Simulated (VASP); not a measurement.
# Si2Mo (I4/mmm) in VASP: notebook

Runs on Si2Mo. Level: PBE. Tasks: single point.

Everything below comes from runs of VASP 6.6.1. Logs are shortened: lines on timing, memory, paths and dates and some standing lists are left out, and cuts for length are marked.

### 1 The cell of the first run

The structure is tetragonal, space group I4/mmm (No. 139). The conventional cell has a = 3.229 Å, b = 3.229 Å, c = 7.755 Å, α = 90.00°, β = 90.00°, γ = 90.00°. Within 3.4 Å of Si (site symmetry 4mm) lie 9 Si at 2.56 to 3.23 Å and 5 Mo at 2.60 to 2.62 Å. Mo (site symmetry 4/mmm) has 10 Si at 2.60 to 2.62 Å and 4 Mo at 3.23 Å within 3.4 Å.

### 2 Single point, PBE (uniaxial strain along c: -1.5 %)

The input, INCAR:

```
SYSTEM = Si2Mo
PREC = Accurate
ENCUT = 520
EDIFF = 1E-6
ISMEAR = 0
SIGMA = 0.1
LREAL = .False.
LASPH = .True.
NELM = 100
ALGO = Normal
ISIF = 2
LWAVE = .False.
LCHARG = .False.
GGA = PE
NBANDS = 31
```

The input, KPOINTS:

```
Automatic mesh
0
Gamma
  12 12 6
  0 0 0
```

The input, POSCAR:

```
Si2Mo
1.0
    3.2289105507      0.0000000000      0.0000000000
    0.0000000000      3.2289105507      0.0000000000
    0.0000000000      0.0000000000      7.7549246828
Si Mo
4 2
Direct
    0.0000000000      0.0000000000      0.3350991381
    0.5000000000      0.5000000000      0.1649008619
    0.5000000000      0.5000000000      0.8350991381
    0.0000000000      0.0000000000      0.6649008619
    0.0000000000      0.0000000000      0.0000000000
    0.5000000000      0.5000000000      0.5000000000
```

Potentials or basis: VASP PAW PBE potentials, release 64 (Si, Mo_sv).

Run with:

```console
cat potpaw_PBE.64/Si/POTCAR potpaw_PBE.64/Mo_sv/POTCAR > POTCAR
mpirun -np 1 vasp_std > vasp.out
```

OUTCAR:

```text
SYSTEM = Si2Mo
   PREC = Accurate
   ENCUT = 520
   EDIFF = 1E-6
   ISMEAR = 0
   LREAL = .False.
   LASPH = .True.
   NELM = 100
   ISIF = 2
   GGA = PE

 ion  position               nearest neighbor table
   1  0.000  0.000  0.335-   4 2.56   5 2.60   6 2.62   6 2.62   6 2.62   6 2.62   2 2.64   2 2.64
                             2 2.64   2 2.64
   2  0.500  0.500  0.165-   3 2.56   6 2.60   5 2.62   5 2.62   5 2.62   5 2.62   1 2.64   1 2.64
                             1 2.64   1 2.64
   3  0.500  0.500  0.835-   2 2.56   6 2.60   5 2.62   5 2.62   5 2.62   5 2.62   4 2.64   4 2.64
                             4 2.64   4 2.64
   4  0.000  0.000  0.665-   1 2.56   5 2.60   6 2.62   6 2.62   6 2.62   6 2.62   3 2.64   3 2.64
                             3 2.64   3 2.64
   5  0.000  0.000  0.000-   1 2.60   4 2.60   3 2.62   2 2.62   2 2.62   3 2.62   2 2.62   3 2.62
                             2 2.62   3 2.62
   6  0.500  0.500  0.500-   2 2.60   3 2.60   1 2.62   4 2.62   1 2.62   4 2.62   1 2.62   4 2.62
                             1 2.62   4 2.62

  LATTYP: Found a simple tetragonal cell.
 ALAT       =     3.2289105507
 C/A-ratio  =     2.4017155511

  Lattice vectors:

 A1 = (   3.2289105507,   0.0000000000,   0.0000000000)
 A2 = (   0.0000000000,   3.2289105507,   0.0000000000)
 A3 = (   0.0000000000,   0.0000000000,   7.7549246828)

Analysis of symmetry for initial positions (statically):
=====================================================================
 Subroutine PRICEL returns following result:

  LATTYP: Found a body centered tetragonal cell.
 ALAT       =     3.2289105507
 C/A-ratio  =     2.4017155511

  Lattice vectors:

 A1 = (   1.6144552754,  -1.6144552754,  -3.8774623414)
 A2 = (  -1.6144552754,   1.6144552753,  -3.8774623414)
 A3 = (   1.6144552754,   1.6144552754,   3.8774623414)

   2 primitive cells build up your supercell.

 Routine SETGRP: Setting up the symmetry group for a
 simple tetragonal supercell.

 Subroutine GETGRP returns: Found 16 space group operations
 (whereof 16 operations were pure point group operations)
 out of a pool of 16 trial point group operations.

The static configuration has the point symmetry D_4h.

Analysis of symmetry for dynamics (positions and initial velocities):
=====================================================================
 Subroutine PRICEL returns following result:

  LATTYP: Found a body centered tetragonal cell.
 ALAT       =     3.2289105507
 C/A-ratio  =     2.4017155511

  Lattice vectors:

 A1 = (   1.6144552754,  -1.6144552754,  -3.8774623414)
 A2 = (  -1.6144552754,   1.6144552753,  -3.8774623414)
 A3 = (   1.6144552754,   1.6144552754,   3.8774623414)

   2 primitive cells build up your supercell.

 Routine SETGRP: Setting up the symmetry group for a
 simple tetragonal supercell.

 Subroutine GETGRP returns: Found 16 space group operations
 (whereof 16 operations were pure point group operations)
 out of a pool of 16 trial point group operations.

The dynamic configuration has the point symmetry D_4h.

 Subroutine INISYM returns: Found 16 space group operations
 (whereof 16 operations are pure point group operations),
 and found     2 'primitive' translations

----------------------------------------------------------------------------------------

                                     Primitive cell

  volume of cell :      40.4259

  direct lattice vectors                    reciprocal lattice vectors
     1.614455275 -1.614455275 -3.877462341     0.309701983  0.000000000 -0.128950317
    -1.614455275  1.614455275 -3.877462341     0.000000000  0.309701983 -0.128950317
     1.614455275  1.614455275  3.877462341     0.309701983  0.309701983 -0.000000000

  length of vectors
     4.499738424  4.499738424  4.499738424     0.335475040  0.335475040  0.437984744

  position of ions in fractional coordinates (direct lattice)
     0.664900862  0.664900862  1.000000000
     0.335099138  0.335099138  1.000000000
     0.000000000  0.000000000  0.000000000

  ion indices of the primitive-cell ions
   primitive index   ion index
                 1           1
                 2           4
                 3           5

----------------------------------------------------------------------------------------

 KPOINTS: Automatic mesh

Automatic generation of k-mesh.
 Grid dimensions read from file:
 generate k-points for:   12   12    6

 Generating k-lattice:

  Cartesian coordinates                     Fractional coordinates (reciprocal lattice)
     0.025808499  0.000000000  0.000000000     0.083333333  0.000000000  0.000000000
     0.000000000  0.025808499  0.000000000     0.000000000  0.083333333  0.000000000
     0.000000000  0.000000000  0.021491720     0.000000000  0.000000000  0.166666667

  Length of vectors
     0.025808499  0.025808499  0.021491720

  Shift w.r.t. Gamma in fractional coordinates (k-lattice)
     0.000000000  0.000000000  0.000000000

 Subroutine IBZKPT returns following result:
 ===========================================

 Found    112 irreducible k-points:

 Following reciprocal coordinates:
            Coordinates               Weight
  0.000000  0.000000  0.000000      1.000000
  0.083333  0.000000  0.000000      4.000000
  0.166667  0.000000  0.000000      4.000000
  0.250000  0.000000  0.000000      4.000000
  0.333333  0.000000  0.000000      4.000000
  0.416667  0.000000  0.000000      4.000000
[... 16 lines left out ...]
  0.333333  0.333333  0.000000      4.000000
  0.416667  0.333333  0.000000      8.000000
 [... further k-points ...]
   k-points           NKPTS =    112   k-points in BZ     NKDIM =    112   number of bands    NBANDS=     31
   number of dos      NEDOS =    301   number of ions     NIONS =      6
   total plane-waves  NPLWV =  34560
   dimension x,y,z NGX =    24 NGY =   24 NGZ =   60
   dimension x,y,z NGXF=    48 NGYF=   48 NGZF=  120
   ions per type =               4   2
   NGX,Y,Z   is equivalent  to a cutoff of  12.36, 12.36, 12.86 a.u.
   NGXF,Y,Z  is equivalent  to a cutoff of  24.71, 24.71, 25.72 a.u.
 SYSTEM =  Si2Mo
   PREC   = accura    normal or accurate (medium, high low for compatibility)
   ISTART =      0    job   : 0-new  1-cont  2-samecut
   ICHARG =      2    charge: 1-file 2-atom 10-const
   ISPIN  =      1    spin polarized calculation?
   LNONCOLLINEAR =      F non collinear calculations
   LSORBIT =      F    spin-orbit coupling
   LASPH  =      T    aspherical Exc in radial PAW
   ENCUT  =  520.0 eV  38.22 Ry    6.18 a.u.   6.00  6.00 14.42*2*pi/ulx,y,z
   NELM   =    100;   NELMIN=  2; NELMDL= -5     # of ELM steps
   EDIFF  = 0.1E-05   stopping-criterion for ELM
   LREAL  =      F    real-space projection
   EDIFFG = 0.1E-04   stopping-criterion for IOM
   NSW    =      0    number of steps for IOM
   IBRION =     -1    ionic relax: 0-MD 1-quasi-New 2-CG
   NFREE  =      0    steps in history (QN), initial steepest desc. (CG)
   ISIF   =      2    stress and relaxation
   ISYM   =      2    0-nonsym 1-usesym 2-fastsym
   POTIM  = 0.5000    time-step for ionic-motion
   TEBEG  =    0.0;   TEEND  =   0.0 temperature during run
   PSTRESS=    0.0 pullay stress
   NELECT =      44.0000    total number of electrons
   NUPDOWN=      -1.0000    fix difference up-down
   EMIN   =  10.00;   EMAX   =-10.00  energy-range for DOS
   EFERMI =   0.00;   METHOD = LEGACY
   ISMEAR =     0;   SIGMA  =   0.10  broadening in eV -4-tet -1-fermi 0-gaus
   EFERMI_NEDOS =   21; number of points for ismear=-14 and -15
   IALGO  =     38    algorithm
   IMIX   =      4    mixing-type and parameters
     AMIX     =   0.40;   BMIX     =  1.00
     AMIX_MAG =   1.60;   BMIX_MAG =  1.00
  volume/ion in A,a.u.               =      13.48        90.94
  Fermi-wavevector in a.u.,A,eV,Ry     =   1.336583  2.525775 24.306175  1.786453
  Thomas-Fermi vector in A             =   2.465198
   LORBIT       =      0    0 simple, 1 ext, 2 COOP (PROOUT), +10 PAW based schemes
   GGA     = PE    functional components
   LHFCALC =     F    Hartree Fock is set to
   AEXX    =    0.0000 exact exchange contribution
   IVDW    =     0    specifies the selected vdW correction
   LEPSILON=     F    determine dielectric tensor
   LRPA    =     F    only Hartree local field effects (RPA)
 non-spin polarized calculation
 Gauss-broadening in eV      SIGMA  =   0.10
  energy-cutoff  :      520.00
  volume of cell :       80.85
 maximum number of plane-waves:      2206
   NGX = 13   NGY = 13   NGZ = 29

 number of electron      44.0000005 magnetization

 Free energy of the ion-electron system (eV)
  ---------------------------------------------------
  ext. energy  EPLUGINS =         0.00000000
  ---------------------------------------------------
  free energy    TOTEN  =       -46.49541532 eV

  energy without entropy =      -46.49279260  energy(sigma->0) =      -46.49410396

 E-fermi :  12.1229     XC(G=0): -12.4028

 val. band max:       12.1227445251   @ k =   0.0833   0.0000   0.5000
 cond. band min:      12.2773013179   @ k =   0.0833   0.0000   0.1667
 fundamental gap:      0.1545567928
 Fermi energy:        12.1228992621

 k-point     1 :       0.0000    0.0000    0.0000
  band No.  band energies     occupation
      1     -48.5469      2.00000
      2     -48.5462      2.00000
      3     -22.7097      2.00000
      4     -22.6840      2.00000
      5     -22.6377      2.00000
      6     -22.6377      2.00000
[... 23 lines left out ...]
     30      17.2322      0.00000
     31      17.3362      0.00000

 k-point     2 :       0.0833    0.0000    0.0000
  band No.  band energies     occupation
      1     -48.5458      2.00000
      2     -48.5451      2.00000
      3     -22.7074      2.00000
      4     -22.6825      2.00000
      5     -22.6536      2.00000
      6     -22.6518      2.00000
[... 23 lines left out ...]
     30      17.3127      0.00000
     31      17.4134      0.00000

 k-point     3 :       0.1667    0.0000    0.0000
  band No.  band energies     occupation
      1     -48.5428      2.00000
      2     -48.5422      2.00000
      3     -22.7008      2.00000
      4     -22.6969      2.00000
      5     -22.6954      2.00000
      6     -22.6785      2.00000
[... 23 lines left out ...]
     30      17.2016      0.00000
     31      17.2019      0.00000

 k-point     4 :       0.2500    0.0000    0.0000
  band No.  band energies     occupation
      1     -48.5386      2.00000
      2     -48.5382      2.00000
      3     -22.7556      2.00000
      4     -22.7544      2.00000
      5     -22.6915      2.00000
      6     -22.6733      2.00000
[... 23 lines left out ...]
     30      17.2679      0.00000
     31      18.3003      0.00000

 k-point     5 :       0.3333    0.0000    0.0000
  band No.  band energies     occupation
      1     -48.5345      2.00000
      2     -48.5342      2.00000
      3     -22.8136      2.00000
      4     -22.8129      2.00000
      5     -22.6815      2.00000
      6     -22.6687      2.00000
[... 23 lines left out ...]
     30      17.3243      0.00000
     31      17.6976      0.00000
[... 542 lines left out ...]
     30      16.7695      0.00000
     31      16.9314      0.00000

 k-point    22 :       0.5000    0.2500    0.0000
  band No.  band energies     occupation
      1     -48.5224      2.00000
      2     -48.5224      2.00000
      3     -22.8527      2.00000
      4     -22.8527      2.00000
      5     -22.7249      2.00000
      6     -22.7249      2.00000
[... 23 lines left out ...]
     30      16.3624      0.00000
     31      17.8421      0.00000

 k-point    23 :       0.3333    0.3333    0.0000
  band No.  band energies     occupation
      1     -48.5225      2.00000
      2     -48.5224      2.00000
      3     -22.7924      2.00000
      4     -22.7897      2.00000
      5     -22.7871      2.00000
      6     -22.7836      2.00000
[... 23 lines left out ...]
     30      16.1368      0.00000
     31      17.2940      0.00000

 k-point    24 :       0.4167    0.3333    0.0000
  band No.  band energies     occupation
      1     -48.5196      2.00000
      2     -48.5195      2.00000
      3     -22.8289      2.00000
      4     -22.8288      2.00000
      5     -22.7822      2.00000
      6     -22.7818      2.00000
[... 23 lines left out ...]
     30      16.3893      0.00000
     31      17.4369      0.00000

 [... further k-points ...]

------------------------ aborting loop because EDIFF is reached ----------------------------------------

  FORCE on cell =-STRESS in cart. coord.  units (eV):
  Direction    XX          YY          ZZ          XY          YZ          ZX
  --------------------------------------------------------------------------------------
  -------------------------------------------------------------------------------------
  Total       -0.1588672     -0.1588672      3.6840277      0.0000000     -0.0000000     -0.0000000
  in kB       -3.1481479     -3.1481479     73.0035293      0.0000000     -0.0000000     -0.0000000
  external PRESSURE =      22.2357445 kB  Pullay stress =       0.0000000 kB

 VOLUME and BASIS-vectors are now :
 -----------------------------------------------------------------------------
  energy-cutoff  :      520.00
  volume of cell :       80.85
      direct lattice vectors                 reciprocal lattice vectors
     3.228910551  0.000000000  0.000000000     0.309701983  0.000000000  0.000000000
     0.000000000  3.228910551  0.000000000     0.000000000  0.309701983  0.000000000
     0.000000000  0.000000000  7.754924683     0.000000000  0.000000000  0.128950317

 POSITION                                       TOTAL-FORCE (eV/Angst)
 -----------------------------------------------------------------------------------
      0.00000      0.00000      2.59867        -0.000000      0.000000     -0.028373
      1.61446      1.61446      1.27879        -0.000000     -0.000000      0.028373
      1.61446      1.61446      6.47613        -0.000000     -0.000000     -0.028373
      0.00000      0.00000      5.15626        -0.000000      0.000000      0.028373
      0.00000      0.00000      0.00000        -0.000000     -0.000000     -0.000000
      1.61446      1.61446      3.87746         0.000000      0.000000      0.000000
 -----------------------------------------------------------------------------------
    total drift:                                0.000000      0.000000     -0.000000

  FREE ENERGIE OF THE ION-ELECTRON SYSTEM (eV)
  ---------------------------------------------------
  free  energy   TOTEN  =       -46.4954153168 eV

  energy  without entropy=      -46.4927925993  energy(sigma->0) =      -46.49410396
```

Run time: 77 s. Hardware: 1 thread of Intel Xeon 6975P-C (Granite Rapids), shared host; peak memory 0.33 GiB.

What came out:

```
Free energy            : -46.4954 eV
Pressure               : 2.2 GPa
Largest force          : 0.028 eV/Å
Band gap on the k mesh : zero (bands 22 and 23 overlap by 0.85 eV)
```

Forces in eV/Å, atoms in the order of the input:
```
Si   0.000  0.000 -0.028
Si   0.000  0.000  0.028
Si   0.000  0.000 -0.028
Si   0.000  0.000  0.028
Mo   0.000  0.000  0.000
Mo   0.000  0.000  0.000
```

Caveat: the cell differs from its parent crystal (uniaxial strain along c: -1.5 %); the stress differs along the axes, from -0 to 7 GPa.

(Part 1 of 2 ends here.)

The gap in the log of VASP goes by the Fermi energy; the results here count the filled bands.